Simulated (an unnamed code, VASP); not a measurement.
**Two plane-wave programs on Si2As**

```
Si As
1.0
     1.89847   -3.28967    0.00342
    -5.61402   -3.24329    0.00875
    -0.00490    2.20595  -11.65542
Si As
8 4
Direct
  0.48172 0.82628 0.96489
  0.98213 0.32648 0.96468
  0.01737 0.67321 0.03538
  0.51786 0.17328 0.03511
  0.38166 0.79169 0.76314
  0.88182 0.29174 0.76294
  0.11827 0.70845 0.23706
  0.61865 0.20841 0.23686
  0.66481 0.55819 0.32903
  0.16528 0.05832 0.32886
  0.83512 0.94195 0.67117
  0.33529 0.44199 0.67090
```

Change from the starting cell: cell x2, atoms moved at random (sigma 0.1 Å) and cell strained at random (1.5 %), then relaxed without symmetry.

Alike in both runs: functional PBE; k mesh 4 × 2 × 4; occupations gaussian, width 0.1 eV; no spin polarisation.

The unnamed code relaxed the structure, and its values are those at the end. VASP's run is a single point on that final structure, the one shown.

```csv
,VASP,unnamed code
version,VASP 6.6.1,unnamed code
potentials or method,"VASP PAW PBE potentials, release 64 (Si, As)","scalar-relativistic, plane waves, PAW"
plane-wave cutoff (eV),520,420
valence electrons in the cell,52,92
```

VASP gave:

| Item | Value |
| --- | --- |
| gap on the k mesh at the Fermi level (eV) | 0.75 |
| least direct gap on the mesh (eV) | 0.88 |
| pressure (GPa) | 0.1 |
| rms of the force components (eV/Å) | 0.018 |

Q: What did the unnamed code give for the same quantities?

A: gap on the k mesh at the Fermi level (eV): 0.77; least direct gap on the mesh (eV): 0.89; pressure (GPa): 0.0; rms of the force components (eV/Å): 0.006.

VASP's potentials hold 52 valence electrons a cell and the unnamed code's 92, so a difference there can come from the potentials and not from the codes.

The k mesh is coarse, so the values compare programs but aren't converged.

Cost of the runs:

|  | unnamed code | VASP |
| --- | --- | --- |
| wall time | 127 s | not given |
| run on | 1 thread | 1 core |
| processor | Intel Xeon Platinum 8375C (Ice Lake) | virtual AMD Turin |
| launch command | `dft run input.yaml --threads 1 --pin off --max-ram 2560MiB --backend cpu --events-out ev --progress --plain --runs-dir out` | `mpirun -np 1 vasp_std > vasp.out` |

Each run was timed once on a host shared with other jobs, which can slow it. The unnamed code's time covers its whole relaxation, of 5 steps. The unnamed code was a development build. These times show the scale of the cost.
